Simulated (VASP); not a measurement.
## NiSe2: single point with LDA+U

The system is NiSe2.

```
Ni Se
1.0
     0.00000    2.94802    2.94802
     2.94802    0.00000    2.94802
     2.94802    2.94802    0.00000
Ni Se
1 2
Direct
  0.00000 0.00000 0.00000
  0.25000 0.25000 0.25000
  0.75000 0.75000 0.75000
```

```yaml
Program: VASP 6.6.1
Task: single point
Functional: LDA
Potentials_or_basis: VASP PAW LDA potentials, release 64 (Ni, Se)
Cutoff: 600 eV
k_mesh: 6 × 6 × 6
Occupations: gaussian, width 0.05 eV
Spin: no spin polarisation
Hubbard_terms: Ni d U = 5.0 eV
Dipole_correction: no
Further_INCAR_settings: ALGO = Normal; EDIFF = 1e-06; NBANDS = 18
```

```
Pressure               : -3.8 GPa
Band gap on the k mesh : zero (bands 11 and 12 overlap by 2.12 eV)
```

Levels at points of the mesh, in eV from the Fermi level:
| k point | band 9 | band 10 | band 11 | band 12 | band 13 | band 14 |
| --- | --- | --- | --- | --- | --- | --- |
| (0.00, 0.00, 0.00) | -0.30 | -0.30 | -0.26 | -0.26 | -0.26 | 3.65 |
| (0.50, 0.00, 0.00) | -2.72 | -2.72 | -1.59 | -0.15 | -0.15 | 6.78 |
| (0.50, 0.50, 0.00) | -2.68 | -1.79 | 1.85 | 2.08 | 2.08 | 2.25 |

Eigenvalues of the final occupation matrices:
```csv
site,spin,trace,eigenvalues
site 1 d,1,4.37,0.84 0.84 0.84 0.93 0.93
site 1 d,2,4.37,0.84 0.84 0.84 0.93 0.93
```

Wall time 20 s on 1 thread of Intel Xeon 8481C (shared host), peak memory 0.18 GiB.

Caveat: the cell stands under tension; the run has no spin polarisation; U without spin polarisation on a metal has little footing. Spin polarisation is off, so any magnetic state and its effect on volume and gap are missing.
